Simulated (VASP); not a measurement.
A run of VASP 6.6.1 is set up as follows.

Contents of INCAR:

```
PREC = Accurate
ENCUT = 520
EDIFF = 1E-6
ISMEAR = 0
SIGMA = 0.05
LREAL = False
LASPH = True
NELM = 100
ALGO = Normal
ISIF = 2
LWAVE = False
LCHARG = False
GGA = CA
NBANDS = 35
```

File KPOINTS:

```
regular mesh
0
Gamma
  6 6 8
```

Contents of POSCAR:

```
SnO2
1.0
    4.7212714757     -0.1180317869      0.0000000000
   -0.1181061622      4.7242464866      0.0000000000
    0.0000000000      0.0000000000      3.1900194031
Sn O
2 4
Direct
    0.5000000000      0.5000000000      0.5000000000
    0.0000000000      0.0000000000      0.0000000000
    0.3055669669      0.3065721211      0.0000000000
    0.8055669669      0.1934278789      0.5000000000
    0.1944330331      0.8065721211      0.5000000000
    0.6944330331      0.6934278789      0.0000000000
```

Potentials or basis: VASP PAW LDA potentials, release 64 (Sn_d, O).

Run with:

```console
$ cat potpaw_LDA.64/Sn_d/POTCAR potpaw_LDA.64/O/POTCAR > POTCAR
$ mpirun -np 1 vasp_std > vasp.out
```

Problem. What does it give for the pressure?

Solution. 1.7 GPa.

Problem. Estimate the largest force.

Solution. 0.216 eV/Å.

Problem. Estimate the band gap on the k mesh.

Solution. 1.19 eV.

Stress tensor (GPa, compression positive):
```
 1.67 10.52  0.00
10.52  1.66  0.00
 0.00  0.00  1.86
```

Caveat: the cell differs from its parent crystal (strain -0.0500 x Voigt [0, 0, 0, 0, 0, 1]); spin-orbit coupling is left out, which moves the levels of the heavy elements.

The LDA single point behind this (6 atoms in its input) took 2.6 min of wall time on one MPI rank of Intel Xeon Platinum 8488C (Sapphire Rapids). The host was shared, so the time is rough.
